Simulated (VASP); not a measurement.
# Hf (Fd-3m) in VASP: a series of runs

Hf is run at these levels: r2SCAN; tasks: single point, relaxation of cell and atoms.

Program: VASP 6.6.1. These are calculated values, not measurements. Logs are shortened: lines on timing, memory, paths and dates and some standing lists are left out, and cuts for length are marked.

**1. The cell of the first run**

The structure is cubic, space group Fd-3m (No. 227). The conventional cell has a = 6.638 Å, b = 6.638 Å, c = 6.638 Å, α = 90.00°, β = 90.00°, γ = 90.00°. Hf (site symmetry -43m) has 4 Hf at 2.87 Å within 3.8 Å.

This isn't the form of Hf at room conditions, which is hcp.

**2. Single point, r2SCAN (36.56 Å³/atom)**

Input file POSCAR:

```
Hf
1.0
    0.0000000000      3.3189318743      3.3189318743
    3.3189318743      0.0000000000      3.3189318743
    3.3189318743      3.3189318743      0.0000000000
Hf
2
Direct
    0.1250000000      0.1250000000      0.1250000000
    0.8750000000      0.8750000000      0.8750000000
```

Input file INCAR.step1:

```
SYSTEM = Hf
PREC = Accurate
ENCUT = 520
ISMEAR = -1
SIGMA = 0.1
LREAL = .FALSE.
LASPH = .TRUE.
NELM = 100
NBANDS = 17
GGA = PE
ALGO = Normal
EDIFF = 1E-4
LWAVE = .TRUE.
LCHARG = .FALSE.
```

Input file INCAR.step2:

```
SYSTEM = Hf
PREC = Accurate
ENCUT = 520
EDIFF = 1E-6
ISMEAR = -1
SIGMA = 0.1
LREAL = .FALSE.
LASPH = .TRUE.
NELM = 100
ALGO = Normal
ISIF = 2
LWAVE = .FALSE.
LCHARG = .FALSE.
METAGGA = R2SCAN
LMIXTAU = .TRUE.
NBANDS = 17
ISTART = 1
```

Input file KPOINTS:

```
Automatic mesh
0
G
  10 10 10
  0 0 0
```

Potentials or basis: VASP PAW PBE potentials, release 64 (Hf_pv).

Launch:

```
$ cat potpaw_PBE.64/Hf_pv/POTCAR > POTCAR
$ cp INCAR.step1 INCAR
$ mpirun -np 1 vasp_std > vasp.out
$ cp INCAR.step2 INCAR
$ mpirun -np 1 vasp_std > vasp.out
```

OUTCAR:

```text
SYSTEM = Hf
   PREC = Accurate
   ENCUT = 520
   EDIFF = 1E-6
   ISMEAR = -1
   LREAL = .FALSE.
   LASPH = .TRUE.
   NELM = 100
   ISIF = 2
   METAGGA = R2SCAN
   ISTART = 1

 ion  position               nearest neighbor table
   1  0.125  0.125  0.125-   2 2.87   2 2.87   2 2.87   2 2.87
   2  0.875  0.875  0.875-   1 2.87   1 2.87   1 2.87   1 2.87

  LATTYP: Found a face centered cubic cell.
 ALAT       =     6.6378637486

  Lattice vectors:

 A1 = (   0.0000000000,   3.3189318743,   3.3189318743)
 A2 = (   3.3189318743,   0.0000000000,   3.3189318743)
 A3 = (   3.3189318743,   3.3189318743,   0.0000000000)

Analysis of symmetry for initial positions (statically):
=====================================================================
 Subroutine PRICEL returns:
 Original cell was already a primitive cell.

 Routine SETGRP: Setting up the symmetry group for a
 face centered cubic supercell.

 Subroutine GETGRP returns: Found 48 space group operations
 (whereof 12 operations were pure point group operations)
 out of a pool of 48 trial point group operations.

The static configuration has the point symmetry D_3d.
 The point group associated with its full space group is O_h .

Analysis of symmetry for dynamics (positions and initial velocities):
=====================================================================
 Subroutine PRICEL returns:
 Original cell was already a primitive cell.

 Routine SETGRP: Setting up the symmetry group for a
 face centered cubic supercell.

 Subroutine GETGRP returns: Found 48 space group operations
 (whereof 12 operations were pure point group operations)
 out of a pool of 48 trial point group operations.

The dynamic configuration has the point symmetry D_3d.
 The point group associated with its full space group is O_h .

 Subroutine INISYM returns: Found 48 space group operations
 (whereof 12 operations are pure point group operations),
 and found     1 'primitive' translations

----------------------------------------------------------------------------------------

                                     Primitive cell

  volume of cell :      73.1181

  direct lattice vectors                    reciprocal lattice vectors
[... 76 lines left out ...]
   NGXF,Y,Z  is equivalent  to a cutoff of  25.50, 25.50, 25.50 a.u.
 SYSTEM =  Hf
   PREC   = accura    normal or accurate (medium, high low for compatibility)
   ISTART =      1    job   : 0-new  1-cont  2-samecut
   ICHARG =      0    charge: 1-file 2-atom 10-const
   ISPIN  =      1    spin polarized calculation?
   LNONCOLLINEAR =      F non collinear calculations
   LSORBIT =      F    spin-orbit coupling
   LASPH  =      T    aspherical Exc in radial PAW
   ENCUT  =  520.0 eV  38.22 Ry    6.18 a.u.   8.73  8.73  8.73*2*pi/ulx,y,z
   NELM   =    100;   NELMIN=  2; NELMDL=  0     # of ELM steps
   EDIFF  = 0.1E-05   stopping-criterion for ELM
   LREAL  =      F    real-space projection
   EDIFFG = 0.1E-04   stopping-criterion for IOM
   NSW    =      0    number of steps for IOM
   IBRION =     -1    ionic relax: 0-MD 1-quasi-New 2-CG
   NFREE  =      0    steps in history (QN), initial steepest desc. (CG)
   ISIF   =      2    stress and relaxation
   ISYM   =      2    0-nonsym 1-usesym 2-fastsym
   POTIM  = 0.5000    time-step for ionic-motion
   TEBEG  =    0.0;   TEEND  =   0.0 temperature during run
   PSTRESS=    0.0 pullay stress
   NELECT =      20.0000    total number of electrons
   NUPDOWN=      -1.0000    fix difference up-down
   EMIN   =  10.00;   EMAX   =-10.00  energy-range for DOS
   EFERMI =   0.00;   METHOD = LEGACY
   ISMEAR =    -1;   SIGMA  =   0.10  broadening in eV -4-tet -1-fermi 0-gaus
   EFERMI_NEDOS =   21; number of points for ismear=-14 and -15
   IALGO  =     38    algorithm
   IMIX   =      4    mixing-type and parameters
     AMIX     =   0.40;   BMIX     =  1.00
     AMIX_MAG =   1.60;   BMIX_MAG =  1.00
  volume/ion in A,a.u.               =      36.56       246.71
  Fermi-wavevector in a.u.,A,eV,Ry     =   1.062698  2.008208 15.365425  1.129327
  Thomas-Fermi vector in A             =   2.198158
   LORBIT       =      0    0 simple, 1 ext, 2 COOP (PROOUT), +10 PAW based schemes
   METAGGA = R2SCAN    functional components
   LHFCALC =     F    Hartree Fock is set to
   AEXX    =    0.0000 exact exchange contribution
   IVDW    =     0    specifies the selected vdW correction
   LEPSILON=     F    determine dielectric tensor
   LRPA    =     F    only Hartree local field effects (RPA)
 non-spin polarized calculation
  energy-cutoff  :      520.00
  volume of cell :       73.12
 maximum number of plane-waves:      1989
   NGX = 17   NGY = 17   NGZ = 17

 number of electron      20.0000001 magnetization

 Free energy of the ion-electron system (eV)
  ---------------------------------------------------
  ext. energy  EPLUGINS =         0.00000000
  ---------------------------------------------------
  free energy    TOTEN  =       -84.34971050 eV

  energy without entropy =      -84.18604546  energy(sigma->0) =      -84.26787798

 E-fermi :   1.3146     XC(G=0):  -9.5194

 val. band max:        1.3121261794   @ k =   0.5000   0.2000   0.1000
 cond. band min:       1.3169661979   @ k =  -0.3000   0.3000   0.1000
 fundamental gap:      0.0048400185
 Fermi energy:         1.3145862092

 k-point     1 :       0.0000    0.0000    0.0000
  band No.  band energies     occupation
      1     -30.8921      2.00000
      2     -30.8921      2.00000
      3     -30.8921      2.00000
      4     -30.3529      2.00000
      5     -30.3529      2.00000
      6     -30.3529      2.00000
[... 457 lines left out ...]
      4     -30.5050      2.00000
      5     -30.2586      2.00000
      6     -30.2549      2.00000
[... 9 lines left out ...]
     16       5.0199      0.00000
     17       6.9601      0.00000

 [... further k-points ...]
[... 5 lines left out ...]
  --------------------------------------------------------------------------------------
  -------------------------------------------------------------------------------------
  Total       -0.8977096     -0.8977096     -0.8977096     -0.0000000     -0.0000000      0.0000000
  in kB      -19.6707733    -19.6707733    -19.6707733     -0.0000000     -0.0000000      0.0000000
  external PRESSURE =     -19.6707733 kB  Pullay stress =       0.0000000 kB

 VOLUME and BASIS-vectors are now :
 -----------------------------------------------------------------------------
  energy-cutoff  :      520.00
  volume of cell :       73.12
      direct lattice vectors                 reciprocal lattice vectors
     0.000000000  3.318931874  3.318931874    -0.150650878  0.150650878  0.150650878
     3.318931874  0.000000000  3.318931874     0.150650878 -0.150650878  0.150650878
     3.318931874  3.318931874  0.000000000     0.150650878  0.150650878 -0.150650878

 POSITION                                       TOTAL-FORCE (eV/Angst)
 -----------------------------------------------------------------------------------
      0.82973      0.82973      0.82973        -0.000000      0.000000      0.000000
      5.80813      5.80813      5.80813         0.000000     -0.000000      0.000000
 -----------------------------------------------------------------------------------
    total drift:                                0.000000      0.000000      0.000000

  FREE ENERGIE OF THE ION-ELECTRON SYSTEM (eV)
  ---------------------------------------------------
  free  energy   TOTEN  =       -84.3497105033 eV

  energy  without entropy=      -84.1860454567  energy(sigma->0) =      -84.26787798
```

OSZICAR.step1:

```text
N       E                     dE             d eps       ncg     rms          rms(c)
DAV:   1     0.522390721583E+02    0.52239E+02   -0.10952E+04  1646   0.104E+03
DAV:   2    -0.129381195463E+02   -0.65177E+02   -0.63616E+02  2126   0.229E+02
DAV:   3    -0.149768231667E+02   -0.20387E+01   -0.19983E+01  2154   0.270E+01
DAV:   4    -0.150108492342E+02   -0.34026E-01   -0.33876E-01  2063   0.407E+00
DAV:   5    -0.150117299456E+02   -0.88071E-03   -0.88048E-03  2321   0.521E-01    0.297E+01
DAV:   6    -0.146007368547E+02    0.41099E+00   -0.79385E-01  1758   0.398E+00    0.172E+01
DAV:   7    -0.145543993656E+02    0.46337E-01   -0.55153E-01  2005   0.347E+00    0.189E+00
DAV:   8    -0.145411638983E+02    0.13235E-01   -0.10122E-01  1787   0.135E+00    0.155E-01
DAV:   9    -0.145407132484E+02    0.45065E-03   -0.34436E-03  1971   0.295E-01    0.115E-01
DAV:  10    -0.145407646879E+02   -0.51440E-04   -0.15786E-04  1876   0.652E-02
   1 F= -.14540765E+02 E0= -.14457387E+02  d E =-.166756E+00
```

Run time: 86 s. Hardware: 1 thread of Intel Xeon 6975P-C (Granite Rapids), shared host; peak memory 0.23 GiB.

Results:

```yaml
Free_energy: -84.3497 eV
Pressure: -2.0 GPa
Band_gap_on_the_k_mesh: zero (bands 10 and 11 overlap by 0.66 eV)
```

Levels at points of the mesh, in eV from the Fermi level:
```csv
k point,band 6,band 7,band 8,band 9,band 10,band 11,band 12,band 13,band 14,band 15
"(0.00, 0.00, 0.00)",-31.67,-5.32,-0.21,-0.21,0.08,0.08,0.08,2.08,2.08,2.08
"(0.50, 0.00, 0.00)",-31.61,-3.18,-0.95,-0.21,-0.21,-0.10,0.21,0.21,3.02,3.02
"(0.50, 0.50, 0.00)",-31.55,-1.40,-1.40,-1.20,-1.20,0.35,0.35,2.23,2.23,3.30
```

Caveat: the PAW data sets were made with another functional, which shifts forces and pressure a little; spin-orbit coupling is left out, which moves the levels of the heavy elements.

**3. Single point, r2SCAN (37.91 Å³/atom)**

This run uses another cell than the first one, of 37.91 Å³/atom.

Input file POSCAR:

```
Hf
1.0
    0.0000000000      3.3594106426      3.3594106426
    3.3594106426      0.0000000000      3.3594106426
    3.3594106426      3.3594106426      0.0000000000
Hf
2
Direct
    0.1250000000      0.1250000000      0.1250000000
    0.8750000000      0.8750000000      0.8750000000
```

Input file INCAR.step1:

```
PREC = Accurate
ENCUT = 520
ISMEAR = -1
SIGMA = 0.1
LREAL = F
LASPH = T
NELM = 80
NBANDS = 17
GGA = PE
ALGO = Normal
EDIFF = 1E-4
LWAVE = T
LCHARG = F
```

Input file INCAR.step2:

```
PREC = Accurate
ENCUT = 520
EDIFF = 1E-6
ISMEAR = -1
SIGMA = 0.1
LREAL = F
LASPH = T
NELM = 80
ALGO = Normal
ISIF = 2
LWAVE = F
LCHARG = F
METAGGA = R2SCAN
LMIXTAU = T
NBANDS = 17
ISTART = 1
```

Input file KPOINTS:

```
Automatic mesh
0
Gamma
  10 10 10
```

Potentials or basis: VASP PAW PBE potentials, release 64 (Hf_pv).

Launch:

```
$ cat potpaw_PBE.64/Hf_pv/POTCAR > POTCAR
$ cp INCAR.step1 INCAR
$ mpirun -np 1 vasp_std > vasp.out
$ cp INCAR.step2 INCAR
$ mpirun -np 1 vasp_std > vasp.out
```

It took 77 s on 1 thread of Intel Xeon 6975P-C (Granite Rapids), shared host; peak memory 0.24 GiB.

The run converged. Its results:

```
Free energy            : -84.3093 eV
Pressure               : -2.8 GPa
Band gap on the k mesh : zero (bands 10 and 11 overlap by 0.59 eV)
```

Levels at points of the mesh, in eV from the Fermi level:
| k point | band 8 | band 9 | band 10 | band 11 | band 12 | band 13 |
| --- | --- | --- | --- | --- | --- | --- |
| (0.00, 0.00, 0.00) | -0.15 | -0.15 | 0.05 | 0.05 | 0.05 | 2.01 |
| (0.50, 0.00, 0.00) | -0.95 | -0.15 | -0.15 | -0.13 | 0.19 | 0.19 |
| (0.50, 0.50, 0.00) | -1.47 | -1.12 | -1.12 | 0.33 | 0.33 | 2.19 |

Caveat: the PAW data sets were made with another functional, which shifts forces and pressure a little; spin-orbit coupling is left out, which moves the levels of the heavy elements.

**4. Single point, r2SCAN**

This run uses another cell than the first one, of 33.85 Å³/atom.

Input file POSCAR:

```
Hf
1.0
    0.0000000000      3.2348718908      3.2348718908
    3.2348718908      0.0000000000      3.2348718908
    3.2348718908      3.2348718908      0.0000000000
Hf
2
Direct
    0.1250000000      0.1250000000      0.1250000000
    0.8750000000      0.8750000000      0.8750000000
```

Input file INCAR.step1:

```
SYSTEM = Hf
PREC = Accurate
ENCUT = 520
ISMEAR = -1
SIGMA = 0.1
LREAL = .False.
LASPH = .True.
NELM = 60
NBANDS = 17
GGA = PE
ALGO = Normal
EDIFF = 1E-4
LWAVE = .True.
LCHARG = .False.
```

Input file INCAR.step2:

```
SYSTEM = Hf
PREC = Accurate
ENCUT = 520
EDIFF = 1E-6
ISMEAR = -1
SIGMA = 0.1
LREAL = .False.
LASPH = .True.
NELM = 60
ALGO = Normal
ISIF = 2
LWAVE = .False.
LCHARG = .True.
METAGGA = R2SCAN
LMIXTAU = .True.
LELF = .True.
LVHAR = .True.
NBANDS = 17
ISTART = 1
```

Input file KPOINTS:

```
Automatic mesh
0
Gamma
  14 14 14
  0 0 0
```

Launch:

```
$ cat potpaw_PBE.64/Hf_pv/POTCAR > POTCAR
$ cp INCAR.step1 INCAR
$ mpirun -np 1 vasp_std > vasp.out
$ cp INCAR.step2 INCAR
$ mpirun -np 1 vasp_std > vasp.out
```

It took 3.8 min on 1 thread of Intel Xeon 6975P-C (Granite Rapids), shared host; peak memory 0.28 GiB.

It converged, with:

| Item | Value |
| --- | --- |
| Free energy | -84.3842 eV |
| Pressure | -0.1 GPa |
| Band gap on the k mesh | zero (bands 10 and 11 overlap by 0.70 eV) |

Levels at points of the mesh, in eV from the Fermi level:
| k point | band 6 | band 7 | band 8 | band 9 | band 10 | band 11 | band 12 | band 13 | band 14 | band 15 |
| --- | --- | --- | --- | --- | --- | --- | --- | --- | --- | --- |
| (0.00, 0.00, 0.00) | -31.50 | -5.47 | -0.36 | -0.36 | 0.13 | 0.13 | 0.13 | 2.21 | 2.21 | 2.21 |
| (0.50, 0.00, 0.00) | -31.43 | -3.16 | -1.01 | -0.35 | -0.35 | 0.00 | 0.22 | 0.22 | 3.25 | 3.25 |
| (0.50, 0.50, 0.00) | -31.35 | -1.44 | -1.44 | -1.20 | -1.20 | 0.37 | 0.37 | 2.27 | 2.27 | 3.60 |

Caveat: the PAW data sets were made with another functional, which shifts forces and pressure a little; spin-orbit coupling is left out, which moves the levels of the heavy elements.

(Continued in part 2 of 2.)

The gap in the log of VASP goes by the Fermi energy; the results here count the filled bands.